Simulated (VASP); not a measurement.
A run of VASP 6.6.1 is set up as follows.

File POSCAR:

```
Ca2PtS3
1.0
    4.2525701962      0.0000000000      0.0000000000
   -2.1262850981      3.6828338213      0.0000000000
    0.0000000000      0.0000000000      7.4378471398
Ca Pt S
2 1 3
Direct
    0.6666666667      0.3333333333      0.2634982133
    0.6666666667      0.3333333333      0.7365017867
    0.0000000000      0.0000000000      0.0000000000
    0.0000000000      0.0000000000      0.5000000000
    0.3333333333      0.6666666667      0.0000000000
    0.3333333333      0.6666666667      0.5000000000
```

INCAR.step1

```
SYSTEM = Ca2PtS3
PREC = Accurate
ENCUT = 520
ISMEAR = -1
SIGMA = 0.03
LREAL = .FALSE.
LASPH = .TRUE.
NELM = 80
NBANDS = 33
GGA = PE
ALGO = Normal
EDIFF = 1E-4
LWAVE = .TRUE.
LCHARG = .FALSE.
```

The input INCAR.step2:

```
SYSTEM = Ca2PtS3
PREC = Accurate
ENCUT = 520
EDIFF = 1E-7
ISMEAR = -1
SIGMA = 0.03
LREAL = .FALSE.
LASPH = .TRUE.
NELM = 80
ALGO = Normal
ISIF = 2
LWAVE = .FALSE.
LCHARG = .FALSE.
METAGGA = R2SCAN
LMIXTAU = .TRUE.
LUSE_VDW = .TRUE.
IVDW_NL = 2
BPARAM = 11.95
CPARAM = 0.0093
NBANDS = 33
ISTART = 1
```

KPOINTS

```
regular mesh
0
G
  12 12 4
  0 0 0
```

Potentials or basis: VASP PAW PBE potentials, release 64 (Ca_sv, Pt, S).

Command:

```console
$ cat potpaw_PBE.64/Ca_sv/POTCAR potpaw_PBE.64/Pt/POTCAR potpaw_PBE.64/S/POTCAR > POTCAR
$ cp INCAR.step1 INCAR
$ mpirun -np 1 vasp_std > vasp.out
$ cp INCAR.step2 INCAR
$ mpirun -np 1 vasp_std > vasp.out
```

(1) Predict the pressure.

(2) Predict the largest force.

Results:

(1) 0.0 GPa.

(2) 0.029 eV/Å.

Caveat: the PAW data sets were made with another functional, which shifts forces and pressure a little.

Timing: the VASP run behind this (6 atoms in its input) took 12 min of wall time on one MPI rank of AMD EPYC 9R14 (Zen 4). The host was shared with other jobs, which can slow a run.
